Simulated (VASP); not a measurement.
InSb, 2 atoms in the cell. The cell holds a slab with vacuum, 2 atoms: a = 4.878 Å, b = 4.878 Å, c = 28.000 Å, α = 90.00°, β = 90.00°, γ = 120.00°. 

```yaml
Program: VASP 6.6.1
Task: single point
Functional: PBE
Dispersion: D3(BJ)
Potentials_or_basis: VASP PAW PBE potentials, release 64 (In_d, Sb)
Cutoff: 400 eV
k_mesh: 9 × 9 × 1
Occupations: gaussian, width 0.02 eV
Spin: no spin polarisation
Dipole_correction: yes
Further_INCAR_settings: ALGO = Normal; EDIFF = 1e-06; NBANDS = 16; NELMDL = -8
```

Potentials or basis: VASP PAW PBE potentials, release 64 (In_d, Sb).

Run with:

```console
$ cat potpaw_PBE.64/In_d/POTCAR potpaw_PBE.64/Sb/POTCAR > POTCAR
$ mpirun -np 1 vasp_std > vasp.out
```

Hardware: 1 thread of Intel Xeon 8481C, on a shared host.

**Question.** How long does it take, and how much memory?

**Answer.** It took 100 s on 1 thread of Intel Xeon 8481C, on a shared host, peak memory 0.46 GiB. Counts: scf iterations 24, k points 12.
